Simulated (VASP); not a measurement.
# B2Ru3 (I4/mmm) in VASP: single point with PBE

Aim: the single point of B2Ru3 with PBE.

Everything below comes from runs of VASP 6.6.1. Logs are shortened: lines on timing, memory, paths and dates and some standing lists are left out, and cuts for length are marked.

## 1. The cell of the first run

It takes space group I4/mmm (No. 139, tetragonal). Conventional cell: a = 4.667 Å, b = 4.667 Å, c = 5.849 Å, α = 90.00°, β = 90.00°, γ = 90.00°. B (site symmetry 4mm) has 1 B at 1.60 Å and 1 Ru at 2.12 Å within 2.2 Å. Within 2.8 Å of Ru (site symmetry 4/mmm) lie 2 B at 2.12 Å and 4 Ru at 2.33 Å. Within 3.3 Å of Ru (site symmetry mmm) lie 8 Ru at 2.33 to 3.30 Å and 8 B at 2.47 to 3.16 Å.

The cell was generated, and may not be a known phase.

## 2. Single point, PBE

Input file INCAR:

```
PREC = Accurate ; ENCUT = 500
EDIFF = 1E-6 ; ISMEAR = 0
SIGMA = 0.2 ; LREAL = False
LASPH = True ; NELM = 120
ALGO = Normal ; ISIF = 2
LWAVE = False ; LCHARG = True
GGA = PE ; LELF = True
LVHAR = True ; NBANDS = 32
GGA_COMPAT = False
```

Input file KPOINTS:

```
regular mesh
0
Gamma
  5 5 5
```

Input file POSCAR:

```
B2Ru3
1.0
   -2.3333336116      2.3333336116      2.9242798297
    2.3333336116     -2.3333336116      2.9242798297
    2.3333336116      2.3333336116     -2.9242798297
B Ru
2 3
Direct
    0.8631713245      0.8631713245      0.0000000000
    0.1368286755      0.1368286755      0.0000000000
    0.5000000000      0.5000000000      0.0000000000
    0.5000000000      0.0000000000      0.5000000000
    0.0000000000      0.5000000000      0.5000000000
```

Potentials or basis: VASP PAW PBE potentials, release 64 (B, Ru_pv).

Launch:

```bash
$ cat potpaw_PBE.64/B/POTCAR potpaw_PBE.64/Ru_pv/POTCAR > POTCAR
$ mpirun -np 1 vasp_std > vasp.out
```

OUTCAR:

```text
PREC = Accurate
   ENCUT = 500
   EDIFF = 1E-6
   ISMEAR = 0
   LREAL = False
   LASPH = True
   NELM = 120
   ISIF = 2
   GGA = PE

 ion  position               nearest neighbor table
   1  0.863  0.863  0.000-   2 1.60   3 2.12   4 2.47   5 2.47   4 2.47   5 2.47
   2  0.137  0.137  0.000-   1 1.60   3 2.12   4 2.47   5 2.47   5 2.47   4 2.47
   3  0.500  0.500  0.000-   1 2.12   2 2.12   4 2.33   5 2.33   4 2.33   5 2.33
   4  0.500  0.000  0.500-   3 2.33   3 2.33   2 2.47   2 2.47   1 2.47   1 2.47   5 2.92   5 2.92
                             5 3.30   5 3.30   5 3.30   5 3.30
   5  0.000  0.500  0.500-   3 2.33   3 2.33   2 2.47   2 2.47   1 2.47   1 2.47   4 2.92   4 2.92
                             4 3.30   4 3.30   4 3.30   4 3.30

  LATTYP: Found a body centered tetragonal cell.
 ALAT       =     4.6666672232
 C/A-ratio  =     1.2532626347

  Lattice vectors:

 A1 = (  -2.3333336116,   2.3333336116,   2.9242798297)
 A2 = (   2.3333336116,  -2.3333336116,   2.9242798297)
 A3 = (   2.3333336116,   2.3333336116,  -2.9242798297)

Analysis of symmetry for initial positions (statically):
=====================================================================
 Subroutine PRICEL returns:
 Original cell was already a primitive cell.

 Routine SETGRP: Setting up the symmetry group for a
 body centered tetragonal supercell.

 Subroutine GETGRP returns: Found 16 space group operations
 (whereof 16 operations were pure point group operations)
 out of a pool of 16 trial point group operations.

The static configuration has the point symmetry D_4h.

Analysis of symmetry for dynamics (positions and initial velocities):
=====================================================================
 Subroutine PRICEL returns:
 Original cell was already a primitive cell.

 Routine SETGRP: Setting up the symmetry group for a
 body centered tetragonal supercell.

 Subroutine GETGRP returns: Found 16 space group operations
 (whereof 16 operations were pure point group operations)
 out of a pool of 16 trial point group operations.

The dynamic configuration has the point symmetry D_4h.

 Subroutine INISYM returns: Found 16 space group operations
 (whereof 16 operations are pure point group operations),
 and found     1 'primitive' translations

----------------------------------------------------------------------------------------

                                     Primitive cell

  volume of cell :      63.6843

  direct lattice vectors                    reciprocal lattice vectors
    -2.333333612  2.333333612  2.924279830     0.000000000  0.214285689  0.170982269
     2.333333612 -2.333333612  2.924279830     0.214285689  0.000000000  0.170982269
     2.333333612  2.333333612 -2.924279830     0.214285689  0.214285689  0.000000000

  length of vectors
     4.409116012  4.409116012  4.409116012     0.274141009  0.274141009  0.303045727

  position of ions in fractional coordinates (direct lattice)
     0.863171325  0.863171325  0.000000000
     0.136828675  0.136828675  0.000000000
     0.500000000  0.500000000  0.000000000
     0.500000000  0.000000000  0.500000000
     0.000000000  0.500000000  0.500000000

  ion indices of the primitive-cell ions
   primitive index   ion index
                 1           1
                 2           2
                 3           3
                 4           4
                 5           5

----------------------------------------------------------------------------------------

 KPOINTS: regular mesh

Automatic generation of k-mesh.
 Grid dimensions read from file:
 generate k-points for:    5    5    5

 Generating k-lattice:

  Cartesian coordinates                     Fractional coordinates (reciprocal lattice)
     0.000000000  0.042857138  0.034196454     0.200000000  0.000000000 -0.000000000
     0.042857138  0.000000000  0.034196454     0.000000000  0.200000000 -0.000000000
     0.042857138  0.042857138  0.000000000     0.000000000  0.000000000  0.200000000

  Length of vectors
     0.054828202  0.054828202  0.060609145

  Shift w.r.t. Gamma in fractional coordinates (k-lattice)
     0.000000000  0.000000000  0.000000000

 Subroutine IBZKPT returns following result:
 ===========================================

 Found     18 irreducible k-points:

 Following reciprocal coordinates:
            Coordinates               Weight
  0.000000  0.000000  0.000000      1.000000
  0.200000  0.000000 -0.000000      8.000000
  0.400000 -0.000000  0.000000      8.000000
  0.200000  0.200000  0.000000      8.000000
  0.400000  0.200000  0.000000     16.000000
 -0.400000  0.200000 -0.000000     16.000000
[... 10 lines left out ...]
 -0.400000  0.400000  0.400000      4.000000
 -0.400000 -0.400000  0.400000      2.000000
   k-points           NKPTS =     18   k-points in BZ     NKDIM =     18   number of bands    NBANDS=     32
   number of dos      NEDOS =    301   number of ions     NIONS =      5
   total plane-waves  NPLWV =  32768
   dimension x,y,z NGX =    32 NGY =   32 NGZ =   32
   dimension x,y,z NGXF=    64 NGYF=   64 NGZF=   64
   ions per type =               2   3
   NGX,Y,Z   is equivalent  to a cutoff of  12.07, 12.07, 12.07 a.u.
   NGXF,Y,Z  is equivalent  to a cutoff of  24.13, 24.13, 24.13 a.u.
 SYSTEM =  unknown system
   PREC   = accura    normal or accurate (medium, high low for compatibility)
   ISTART =      0    job   : 0-new  1-cont  2-samecut
   ICHARG =      2    charge: 1-file 2-atom 10-const
   ISPIN  =      1    spin polarized calculation?
   LNONCOLLINEAR =      F non collinear calculations
   LSORBIT =      F    spin-orbit coupling
   LASPH  =      T    aspherical Exc in radial PAW
   ENCUT  =  500.0 eV  36.75 Ry    6.06 a.u.   8.04  8.04  8.04*2*pi/ulx,y,z
   NELM   =    120;   NELMIN=  2; NELMDL= -5     # of ELM steps
   EDIFF  = 0.1E-05   stopping-criterion for ELM
   LREAL  =      F    real-space projection
   EDIFFG = 0.1E-04   stopping-criterion for IOM
   NSW    =      0    number of steps for IOM
   IBRION =     -1    ionic relax: 0-MD 1-quasi-New 2-CG
   NFREE  =      0    steps in history (QN), initial steepest desc. (CG)
   ISIF   =      2    stress and relaxation
   ISYM   =      2    0-nonsym 1-usesym 2-fastsym
   POTIM  = 0.5000    time-step for ionic-motion
   TEBEG  =    0.0;   TEEND  =   0.0 temperature during run
   PSTRESS=    0.0 pullay stress
   NELECT =      48.0000    total number of electrons
   NUPDOWN=      -1.0000    fix difference up-down
   EMIN   =  10.00;   EMAX   =-10.00  energy-range for DOS
   EFERMI =   0.00;   METHOD = LEGACY
   ISMEAR =     0;   SIGMA  =   0.20  broadening in eV -4-tet -1-fermi 0-gaus
   EFERMI_NEDOS =   21; number of points for ismear=-14 and -15
   IALGO  =     38    algorithm
   IMIX   =      4    mixing-type and parameters
     AMIX     =   0.40;   BMIX     =  1.00
     AMIX_MAG =   1.60;   BMIX_MAG =  1.00
  volume/ion in A,a.u.               =      12.74        85.95
  Fermi-wavevector in a.u.,A,eV,Ry     =   1.489856  2.815420 30.200468  2.219672
  Thomas-Fermi vector in A             =   2.602712
   LORBIT       =      0    0 simple, 1 ext, 2 COOP (PROOUT), +10 PAW based schemes
   GGA     = PE    functional components
   LHFCALC =     F    Hartree Fock is set to
   AEXX    =    0.0000 exact exchange contribution
   IVDW    =     0    specifies the selected vdW correction
   LEPSILON=     F    determine dielectric tensor
   LRPA    =     F    only Hartree local field effects (RPA)
 non-spin polarized calculation
 Gauss-broadening in eV      SIGMA  =   0.20
  energy-cutoff  :      500.00
  volume of cell :       63.68
 maximum number of plane-waves:      1635
   NGX = 17   NGY = 17   NGZ = 17

 number of electron      48.0000024 magnetization

 Free energy of the ion-electron system (eV)
  ---------------------------------------------------
  ext. energy  EPLUGINS =         0.00000000
  ---------------------------------------------------
  free energy    TOTEN  =       -36.13386554 eV

  energy without entropy =      -36.06143530  energy(sigma->0) =      -36.09765042

 E-fermi :   9.0145     XC(G=0): -12.6144

 val. band max:        9.0119358214   @ k =   0.4000   0.2000   0.0000
 cond. band min:       9.1261097730   @ k =   0.0000   0.0000   0.0000
 fundamental gap:      0.1141739516
 Fermi energy:         9.0144888781

 k-point     1 :       0.0000    0.0000    0.0000
  band No.  band energies     occupation
      1     -35.0249      2.00000
      2     -35.0249      2.00000
      3     -34.0792      2.00000
      4     -33.5815      2.00000
      5     -33.5749      2.00000
      6     -33.5749      2.00000
[... 24 lines left out ...]
     31      15.1964      0.00000
     32      15.1964      0.00000

 k-point     2 :       0.2000    0.0000   -0.0000
  band No.  band energies     occupation
      1     -35.0237      2.00000
      2     -34.8594      2.00000
      3     -34.0765      2.00000
      4     -33.5814      2.00000
      5     -33.5747      2.00000
      6     -33.5613      2.00000
[... 24 lines left out ...]
     31      14.3601      0.00000
     32      15.6265      0.00000

 k-point     3 :       0.4000   -0.0000    0.0000
  band No.  band energies     occupation
      1     -35.0217      2.00000
      2     -34.4248      2.00000
      3     -34.0725      2.00000
      4     -33.8101      2.00000
      5     -33.5744      2.00000
      6     -33.5474      2.00000
[... 24 lines left out ...]
     31      13.8413      0.00000
     32      15.2197      0.00000

 k-point     4 :       0.2000    0.2000    0.0000
  band No.  band energies     occupation
      1     -34.8617      2.00000
      2     -34.8554      2.00000
      3     -34.0753      2.00000
      4     -33.5918      2.00000
      5     -33.5645      2.00000
      6     -33.5071      2.00000
[... 444 lines left out ...]
     31      13.8661      0.00000
     32      14.8244      0.00000

 k-point    17 :      -0.4000    0.4000    0.4000
  band No.  band energies     occupation
      1     -35.0282      2.00000
      2     -34.8648      2.00000
      3     -34.0993      2.00000
      4     -33.5752      2.00000
      5     -33.5716      2.00000
      6     -33.5442      2.00000
[... 24 lines left out ...]
     31      14.9367      0.00000
     32      16.1780      0.00000

 k-point    18 :      -0.4000   -0.4000    0.4000
  band No.  band energies     occupation
      1     -35.0304      2.00000
      2     -35.0304      2.00000
      3     -34.1052      2.00000
      4     -33.5711      2.00000
      5     -33.5711      2.00000
      6     -33.5172      2.00000
[... 24 lines left out ...]
     31      15.3350      0.00000
     32      15.3874      0.00000

------------------------ aborting loop because EDIFF is reached ----------------------------------------

  FORCE on cell =-STRESS in cart. coord.  units (eV):
  Direction    XX          YY          ZZ          XY          YZ          ZX
  --------------------------------------------------------------------------------------
  -------------------------------------------------------------------------------------
  Total        0.2421913      0.2421913     -0.0384218      0.0000000      0.0000000      0.0000000
  in kB        6.0930753      6.0930753     -0.9666198      0.0000000      0.0000000      0.0000000
  external PRESSURE =       3.7398436 kB  Pullay stress =       0.0000000 kB

 VOLUME and BASIS-vectors are now :
 -----------------------------------------------------------------------------
  energy-cutoff  :      500.00
  volume of cell :       63.68
      direct lattice vectors                 reciprocal lattice vectors
    -2.333333612  2.333333612  2.924279830     0.000000000  0.214285689  0.170982269
     2.333333612 -2.333333612  2.924279830     0.214285689  0.000000000  0.170982269
     2.333333612  2.333333612 -2.924279830     0.214285689  0.214285689  0.000000000

 POSITION                                       TOTAL-FORCE (eV/Angst)
 -----------------------------------------------------------------------------------
      0.00000      0.00000      5.04831         0.000000      0.000000     -0.021453
      0.00000      0.00000      0.80025         0.000000      0.000000      0.021453
      0.00000      0.00000      2.92428        -0.000000     -0.000000      0.000000
      0.00000      2.33333      0.00000        -0.000000     -0.000000      0.000000
      2.33333      0.00000      0.00000        -0.000000     -0.000000      0.000000
 -----------------------------------------------------------------------------------
    total drift:                               -0.000000     -0.000000      0.000000

  FREE ENERGIE OF THE ION-ELECTRON SYSTEM (eV)
  ---------------------------------------------------
  free  energy   TOTEN  =       -36.1338655448 eV

  energy  without entropy=      -36.0614353050  energy(sigma->0) =      -36.09765042
```

Run time: 60 s. Hardware: 1 thread of Intel Xeon 8259CL, shared host; peak memory 0.18 GiB.

What came out:

```yaml
Free_energy: -36.1339 eV
Pressure: 0.4 GPa
Largest_force: 0.021 eV/Å
Band_gap_on_the_k_mesh: zero (bands 24 and 25 overlap by 1.31 eV)
```

Forces in eV/Å, atoms in the order of the input:
```
B    0.000  0.000 -0.021
B    0.000  0.000  0.021
Ru   0.000  0.000  0.000
Ru   0.000  0.000  0.000
Ru   0.000  0.000  0.000
```

Stress tensor (GPa, compression positive):
```
 0.61  0.00  0.00
 0.00  0.61  0.00
 0.00  0.00 -0.10
```

The gap in the log of VASP goes by the Fermi energy; the results here count the filled bands.